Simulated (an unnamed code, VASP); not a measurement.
**Ni2SbTe: VASP beside the unnamed code**

```
Te Sb Ni
1.0
     3.96562    0.00000    0.00000
    -1.98281    3.43433    0.00000
     0.00000    0.00000    5.20348
Te Sb Ni
1 1 2
Direct
  0.33333 0.66667 0.00000
  0.66667 0.33333 0.50000
  0.00000 0.00000 0.25318
  0.00000 0.00000 0.74682
```

Alike in both runs: task single point; functional PBE; k mesh 7 × 7 × 5; occupations fermi-dirac, width 0.05 eV; collinear spin; fixed moment 2.5 μB.

|  | VASP | unnamed code |
| --- | --- | --- |
| version | VASP 6.6.1 | unnamed code |
| potentials or method | VASP PAW PBE potentials, release 64 (Te, Sb, Ni) | unnamed-code PAW |
| plane-wave cutoff (eV) | 520 | 420 |
| valence electrons in the cell | 31 | 67 |

The unnamed code gave:

```
pressure (GPa)                                                : 7.0
traceless stress, the component that is largest in VASP (GPa) : -0.80
rms of the force components (eV/Å)                            : 0.030
net moment per atom (μB)                                      : 0.63
size of the moment on the site where the two differ most (μB) : 0.23
```

Problem. Estimate VASP's values.

Solution. Pressure (GPa): 7.0; traceless stress, the component that is largest in VASP (GPa): -0.72; rms of the force components (eV/Å): 0.031; net moment per atom (μB): 0.63; size of the moment on the site where the two differ most (μB): 0.27.

Site moments also hang on the region over which each program counts them. Atom by atom the forces differ by 0.000 eV/Å (rms over components). VASP's potentials hold 31 valence electrons a cell and the unnamed code's 67, so a difference there can come from the potentials and not from the codes.

Spin-orbit coupling is off throughout.

Time and hardware:

- unnamed code: 8.3 s of wall time on 2 threads of an Arm Neoverse V2, started by `dft run input.yaml --threads 2 --pin off --max-ram 5632MiB --backend cpu --events-out ev --progress --plain --runs-dir out`.

Each time is that of a single run on a host shared with other jobs, which can slow it. A time includes anything else that the run computed. The unnamed code was a development build. These times show the scale of the cost.
